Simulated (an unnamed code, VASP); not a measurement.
## Two plane-wave programs on LiF

Contents of INCAR:

```
SYSTEM = LiF
PREC = Accurate
ENCUT = 750
EDIFF = 1E-6
ISMEAR = 0
SIGMA = 0.02
LREAL = .False.
LASPH = .True.
NELM = 120
ALGO = Normal
ISIF = 2
LWAVE = .False.
LCHARG = .False.
GGA = PE
NBANDS = 12
GGA_COMPAT = .False.
```

Contents of KPOINTS:

```
regular mesh
0
Gamma
  10 10 10
  0 0 0
```

Contents of POSCAR:

```
LiF
1.0
    0.0000000000      1.9922495691      1.9922495691
    1.9922495691      0.0000000000      1.9922495691
    1.9922495691      1.9922495691      0.0000000000
Li F
1 1
Direct
    0.0000000000      0.0000000000      0.0000000000
    0.5000000000      0.5000000000      0.5000000000
```

Input for the unnamed code:

```yaml
crystal:
  lattice:
    - [0.0, 1.9922495691, 1.9922495691]
    - [1.9922495691, 0.0, 1.9922495691]
    - [1.9922495691, 1.9922495691, 0.0]
  atoms:
    - { symbol: Li, position: [0.0, 0.0, 0.0] }
    - { symbol: F, position: [0.5, 0.5, 0.5] }
basis:
  ecutwfc: 600.0
kpoints:
  mp_grid: { grid: [10, 10, 10] }
hamiltonian:
  xc: pbe
  pseudopotentials: { kind: paw }
scf:
  occupations: { method: gaussian, width: 0.02 }
output:
  forces: true
  stress: true
  eigenvalues: true
```

Alike in both runs: task single point; functional PBE; k mesh 10 × 10 × 10; occupations gaussian, width 0.02 eV; no spin polarisation.

|  | VASP | unnamed code |
| --- | --- | --- |
| version | VASP 6.6.1 | unnamed code |
| potentials or method | VASP PAW PBE potentials, release 64 (Li_sv, F) | scalar-relativistic, plane waves, PAW |
| plane-wave cutoff (eV) | 750 | 600 |
| valence electrons in the cell | 10 | 10 |

```tsv
	VASP	unnamed code	unnamed code less VASP
gap on the k mesh at the Fermi level (eV)	9.37	9.38	+0.007
least direct gap on the mesh (eV)	9.37	9.38	+0.007
pressure (GPa)	4.0	4.7	+0.73
```

Cost of the runs:

- unnamed code: 0.93 s of wall time on 1 thread of an Arm Neoverse V2, started by `dft run input.yaml --threads 1 --pin off --max-ram 3072MiB --backend cpu --events-out ev --progress --plain --runs-dir out`.

Each time is that of a single run on a shared host, so it is rough. A time includes anything else that the run computed. The unnamed code was a development build. These times show the scale of the cost.
